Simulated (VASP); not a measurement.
# ScF3 (Pm-3m) in VASP: vibrations by perturbation theory with LDA

Aim: the vibrations by perturbation theory of ScF3 with LDA.

All numbers are computed with VASP 6.6.1; they aren't measurements. Logs are shortened: lines on timing, memory, paths and dates and some standing lists are left out, and cuts for length are marked.

## (1) The cell of the first run

Symmetry: Pm-3m, No. 221, cubic system. The conventional cell has a = 3.950 Å, b = 3.950 Å, c = 3.950 Å, α = 90.00°, β = 90.00°, γ = 90.00°. Sc (site symmetry m-3m) has 6 F at 1.98 Å within 2.6 Å. Within 2.6 Å of F (site symmetry 4/mmm) lie 2 Sc at 1.98 Å.

## (2) Vibrations by perturbation theory, LDA

The input, INCAR:

```
PREC     = Accurate       # precision mode
ENCUT    = 600            # plane-wave cutoff, eV
EDIFF    = 1E-8           # SCF threshold, eV
ISMEAR   = 0              # smearing method
SIGMA    = 0.01           # smearing width, eV
LREAL    = F              # projectors in reciprocal space
LASPH    = T              # aspherical terms in the spheres
NELM     = 120            # most SCF steps
ALGO     = Normal         # electronic algorithm
ISIF     = 2              # what is computed and relaxed
LWAVE    = F              # write WAVECAR
LCHARG   = F              # write CHGCAR
IBRION   = 8              # ionic algorithm
NSW      = 1              # ionic steps
GGA_COMPAT= F
```

The input, KPOINTS:

```
regular mesh
0
Gamma
  2 2 2
```

The input, POSCAR:

```
ScF3
1.0
    3.9500000000      0.0000000000      0.0000000000
    0.0000000000      3.9500000000      0.0000000000
    0.0000000000      0.0000000000      3.9500000000
Sc F
1 3
Direct
    0.0000000000      0.0000000000      0.0000000000
    0.5000000000      0.0000000000      0.0000000000
    0.0000000000      0.5000000000      0.0000000000
    0.0000000000      0.0000000000      0.5000000000
```

Potentials or basis: VASP PAW LDA potentials, release 64 (Sc_sv, F).

Launch:

```
$ cat potpaw_LDA.64/Sc_sv/POTCAR potpaw_LDA.64/F/POTCAR > POTCAR
$ mpirun -np 1 vasp_std > vasp.out
```

OUTCAR:

```text
PREC = Accurate
   ENCUT = 600
   EDIFF = 1E-8
   ISMEAR = 0
   LREAL = F
   LASPH = T
   NELM = 120
   ISIF = 2
   IBRION = 8
   NSW = 1

 ion  position               nearest neighbor table
   1  0.000  0.000  0.000-   2 1.98   3 1.98   4 1.98   4 1.98   3 1.98   2 1.98
   2  0.500  0.000  0.000-   1 1.98   1 1.98
   3  0.000  0.500  0.000-   1 1.98   1 1.98
   4  0.000  0.000  0.500-   1 1.98   1 1.98

  LATTYP: Found a simple cubic cell.
 ALAT       =     3.9500000000

  Lattice vectors:

 A1 = (   3.9500000000,   0.0000000000,   0.0000000000)
 A2 = (   0.0000000000,   3.9500000000,   0.0000000000)
 A3 = (   0.0000000000,   0.0000000000,   3.9500000000)

Analysis of symmetry for initial positions (statically):
=====================================================================
 Subroutine PRICEL returns:
 Original cell was already a primitive cell.

 Routine SETGRP: Setting up the symmetry group for a
 simple cubic supercell.

 Subroutine GETGRP returns: Found 48 space group operations
 (whereof 48 operations were pure point group operations)
 out of a pool of 48 trial point group operations.

The static configuration has the point symmetry O_h .

Analysis of symmetry for dynamics (positions and initial velocities):
=====================================================================
 Subroutine PRICEL returns:
 Original cell was already a primitive cell.

 Routine SETGRP: Setting up the symmetry group for a
 simple cubic supercell.

 Subroutine GETGRP returns: Found 48 space group operations
 (whereof 48 operations were pure point group operations)
 out of a pool of 48 trial point group operations.

[... 269 lines left out ...]
--------------------------------------- Ionic step        4  -------------------------------------------

------------------------ aborting loop because EDIFF is reached ----------------------------------------

[... ionic steps 5 to 6 ...]

--------------------------------------- Ionic step        7  -------------------------------------------

------------------------ aborting loop because EDIFF is reached ----------------------------------------

--------------------------------------- Ionic step        8  -------------------------------------------

 Free energy of the ion-electron system (eV)
  ---------------------------------------------------
  ---------------------------------------------------
  free energy    TOTEN  =        -0.52899932 eV

  energy without entropy =       -0.52899932

------------------------ aborting loop because EDIFF is reached ----------------------------------------

 INTERNAL STRAIN TENSOR  FOR ION    2  DIRECTION 2   (eV/Angst):
 -----------------------------------------------------------------------------
     0.00003  0.00000  0.00000
     0.00000 -0.00000  0.00000
     0.00000  0.00000  0.00001

 INTERNAL STRAIN TENSOR FOR ION    4 for displacements in x,y,z  (eV/Angst):
          X           Y           Z          XY          YZ          ZX
  --------------------------------------------------------------------------------
  x     0.00000     0.00000     0.00000     0.00000     0.00000     0.00000
  y     0.00000     0.00000     0.00000     0.00000     0.00000     0.00000
  z     0.00000     0.00000     0.00000     0.00000     0.00000     0.00000

 SECOND DERIVATIVES (NOT SYMMETRIZED)
 ------------------------------------
               1X          1Y          1Z          2X          2Y          2Z          3X          3Y          3Z          4X          4Y          4Z
  1X    -7.530471   -0.000000    0.000000   10.966687    0.000000    0.000000   -1.718108    0.000000   -0.000000   -1.718108   -0.000000    0.000000
  1Y    -0.000000   -7.530471    0.000000    0.000000   -1.718108   -0.000000    0.000000   10.966687    0.000000   -0.000000   -1.718108    0.000000
  1Z     0.000000   -0.000000   -7.530471    0.000000   -0.000000   -1.718108   -0.000000    0.000000   -1.718108    0.000000    0.000000   10.966687
  2X    10.985373    0.000000   -0.000000  -14.802647   -0.000000   -0.000000    1.908637    0.000000    0.000000    1.908637    0.000000   -0.000000
  2Y     0.000000   -1.721764    0.000000    0.000000    0.228796    0.000000    0.000000    1.923480    0.000000    0.000000   -0.430512    0.000000
  2Z     0.000000    0.000000   -1.721764    0.000000    0.000000    0.228796    0.000000    0.000000   -0.430512    0.000000    0.000000    1.923480
  3X    -1.721764    0.000000    0.000000    1.923480    0.000000    0.000000    0.228796    0.000000    0.000000   -0.430512    0.000000    0.000000
  3Y     0.000000   10.985373    0.000000    0.000000    1.908637    0.000000   -0.000000  -14.802647   -0.000000    0.000000    1.908637   -0.000000
  3Z     0.000000    0.000000   -1.721764    0.000000    0.000000   -0.430512    0.000000    0.000000    0.228796    0.000000    0.000000    1.923480
  4X    -1.721764    0.000000    0.000000    1.923480    0.000000    0.000000   -0.430512    0.000000    0.000000    0.228796    0.000000    0.000000
  4Y     0.000000   -1.721764    0.000000    0.000000   -0.430512    0.000000    0.000000    1.923480    0.000000    0.000000    0.228796    0.000000
  4Z     0.000000   -0.000000   10.985373   -0.000000    0.000000    1.908637    0.000000   -0.000000    1.908637   -0.000000   -0.000000  -14.802647

 Eigenvectors and eigenvalues of the dynamical matrix
 ----------------------------------------------------

   1 f  =   15.519259 THz    97.510377 2PiTHz  517.666744 cm-1    64.182467 meV
             X         Y         Z           dx          dy          dz
      0.000000  0.000000  0.000000     0.425393    0.001418    0.000000
      1.975000  0.000000  0.000000    -0.889560    0.000392   -0.000000
      0.000000  1.975000  0.000000     0.117714   -0.002965    0.000000
      0.000000  0.000000  1.975000     0.117714    0.000392   -0.000000
[... 71 lines left out ...]
  12 f/i=    2.912334 THz    18.298735 2PiTHz   97.145009 cm-1    12.044441 meV
             X         Y         Z           dx          dy          dz
      0.000000  0.000000  0.000000     0.000000    0.000000    0.000000
      1.975000  0.000000  0.000000     0.000000   -0.680674   -0.133523
      0.000000  1.975000  0.000000    -0.137309    0.000000    0.133523
      0.000000  0.000000  1.975000     0.137309    0.680674    0.000000

--------------------------------------------------------------------------------------------------------

 ELASTIC MODULI CONTR FROM IONIC RELAXATION (kBar)
 Direction    XX          YY          ZZ          XY          YZ          ZX
 --------------------------------------------------------------------------------
 XX           0.0000      0.0000      0.0000      0.0000      0.0000      0.0000
 YY           0.0000      0.0000      0.0000      0.0000      0.0000      0.0000
 ZZ           0.0000      0.0000      0.0000      0.0000      0.0000      0.0000
 XY           0.0000      0.0000      0.0000      0.0000      0.0000      0.0000
 YZ           0.0000      0.0000      0.0000      0.0000      0.0000      0.0000
 ZX           0.0000      0.0000      0.0000      0.0000      0.0000      0.0000
 --------------------------------------------------------------------------------
```

OSZICAR:

```text
N       E                     dE             d eps       ncg     rms          rms(c)
DAV:   1     0.478791357791E+03    0.47879E+03   -0.17136E+04   160   0.185E+03
DAV:   2     0.146810718229E+02   -0.46411E+03   -0.45306E+03   232   0.543E+02
DAV:   3    -0.323762914208E+02   -0.47057E+02   -0.46062E+02   252   0.201E+02
[... 64 lines left out ...]
RMM:   7    -0.529005851076E+00   -0.20356E-04    0.34363E-06   558   0.325E-03    0.320E-04
RMM:   8    -0.528998482828E+00    0.73682E-05    0.13625E-06   539   0.874E-04    0.132E-04
RMM:   9    -0.528999108055E+00   -0.62523E-06    0.27546E-07   567   0.310E-04    0.316E-05
RMM:  10    -0.528999408186E+00   -0.30013E-06    0.85986E-08   568   0.699E-05    0.178E-05
RMM:  11    -0.528999320949E+00    0.87236E-07    0.18886E-08   531   0.323E-05    0.137E-06
RMM:  12    -0.528999323581E+00   -0.26311E-08    0.77580E-09   549   0.101E-05    0.157E-06
 Linear response finished
```

Run time: 59 s. Hardware: 1 thread of Intel Xeon (Emerald Rapids), shared host; peak memory 0.2 GiB.

What came out:

```
Highest phonon frequency at Γ, LO-TO splitting left out : 518 cm⁻¹
Most unstable mode                                      : 97i cm⁻¹
```

Phonon frequencies in cm⁻¹ (negative: imaginary):
```csv
q point,frequencies
"(0.000, 0.000, 0.000)",-97 -97 -97 -88 -88 -88 1 1 1 518 518 518
```

Caveat: the k points lie up to 0.80 Å⁻¹ apart; the cell stands under pressure or tension, which shifts response properties; some modes are imaginary.
